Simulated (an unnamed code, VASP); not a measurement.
Two plane-wave programs on C

Contents of POSCAR:

```
C
1.0
    0.0000000000      2.1270000000      3.3480000000
    1.2280000000      0.0000000000      3.3480000000
    1.2280000000      2.1270000000      0.0000000000
C
2
Direct
    0.1301635085      0.8698364915      0.3029094648
    0.8333300000      0.1666700000      0.8333300000
```

Contents of INCAR.step1:

```
PREC = Accurate ; ENCUT = 520
ISMEAR = 0 ; SIGMA = 0.05
LREAL = False ; LASPH = True
NELM = 60 ; NBANDS = 11
GGA = PE ; ALGO = Normal
EDIFF = 1E-4 ; LWAVE = True
LCHARG = False
```

The input INCAR.step2:

```
PREC = Accurate ; ENCUT = 520
EDIFF = 1E-7 ; ISMEAR = 0
SIGMA = 0.05 ; LREAL = False
LASPH = True ; NELM = 60
ALGO = Normal ; ISIF = 2
LWAVE = False ; LCHARG = True
METAGGA = R2SCAN ; LMIXTAU = True
LELF = True ; LVHAR = True
NBANDS = 11 ; ISTART = 1
```

File KPOINTS:

```
Automatic mesh
0
Gamma
  14 14 14
```

Input for the unnamed code:

```yaml
crystal:
  lattice:
    - [0.0, 2.127, 3.348]
    - [1.228, 0.0, 3.348]
    - [1.228, 2.127, 0.0]
  atoms:
    - { symbol: C, position: [0.1301635085, 0.8698364915, 0.3029094648] }
    - { symbol: C, position: [0.83333, 0.16667, 0.83333] }
basis:
  ecutwfc: 500
kpoints:
  mp_grid: { grid: [14, 14, 14] }
hamiltonian:
  xc: r2scan
scf:
  occupations: { method: gaussian, width: 0.05 }
output:
  forces: true
  stress: true
  eigenvalues: true
  write_density: true
  write_potential: true
  elf: true
  volumetric_format: npy
```

Alike in both runs: task single point; functional r2SCAN; k mesh 14 × 14 × 14; occupations gaussian, width 0.05 eV; no spin polarisation.

|  | VASP | unnamed code |
| --- | --- | --- |
| version | VASP 6.6.1 | unnamed code |
| potentials or method | VASP PAW PBE potentials, release 64 (C) | scalar-relativistic, plane waves, PAW |
| plane-wave cutoff (eV) | 520 | 500 |
| valence electrons in the cell | 8 | 8 |

The unnamed code gave:

| Property | Result |
| --- | --- |
| gap on the k mesh at the Fermi level (eV) | none |
| rms of the force components (eV/Å) | 13.772 |

Task: What did VASP give for the same quantities?

Result: gap on the k mesh at the Fermi level (eV): none; rms of the force components (eV/Å): 13.998.

VASP's potentials were made for PBE, not for r2SCAN. Atom by atom the forces differ by 0.227 eV/Å (rms over components). A gap of «none» marks a metal or a gap that the smearing closes.

Cost of the runs:

- unnamed code: 52 s of wall time on 1 thread of an Intel Xeon at 2.5 GHz (Skylake/Cascade Lake), started by `dft run input.yaml --threads 1 --pin off --max-ram 2560MiB --backend cpu --events-out ev --progress --plain --runs-dir out`.

Each time is that of a single run on a shared host, so it is rough. A run may also have computed things that aren't shown. The unnamed code was a development build. These times show the scale of the cost.
